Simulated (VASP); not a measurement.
BaGa2H2, 5 atoms in the cell. The structure is trigonal, space group P-3m1 (No. 164). The conventional cell has a = 4.529 Å, b = 4.529 Å, c = 4.899 Å, α = 90.00°, β = 90.00°, γ = 120.00°. Within 3.5 Å of Ba (site symmetry -3m) lie 6 H at 2.68 Å and 6 Ga at 3.48 Å. Ga (site symmetry 3m) has 1 H at 1.69 Å within 2.2 Å. H (site symmetry 3m) has 1 Ga at 1.69 Å within 2.2 Å. 

| Property | Result |
| --- | --- |
| Program | VASP 6.6.1 |
| Task | relaxation of cell and atoms |
| Functional | LDA |
| Potentials or basis | VASP PAW LDA potentials, release 64 (Ba_sv, Ga_d, H) |
| Cutoff | 600 eV |
| k mesh | 5 × 5 × 4 |
| Occupations | fermi-dirac, width 0.1 eV |
| Spin | no spin polarisation |
| Target pressure | 6 GPa |
| Dipole correction | no |
| Further INCAR settings | ALGO = Normal; EDIFF = 1e-06; IBRION = 2; EDIFFG = -0.005; NSW = 80; ISIF = 3 |

Potentials or basis: VASP PAW LDA potentials, release 64 (Ba_sv, Ga_d, H).

The run is started by

```console
$ cat potpaw_LDA.64/Ba_sv/POTCAR potpaw_LDA.64/Ga_d/POTCAR potpaw_LDA.64/H/POTCAR > POTCAR
$ mpirun -np 1 vasp_std > vasp.out
```

Hardware: 1 thread of Intel Xeon 8481C, on a shared host.

Estimate the wall time of this run.

Run time: 4 min on 1 thread of Intel Xeon 8481C (shared host), peak memory 0.22 GiB. Counts: scf iterations 123, k points 17, ion steps 20.
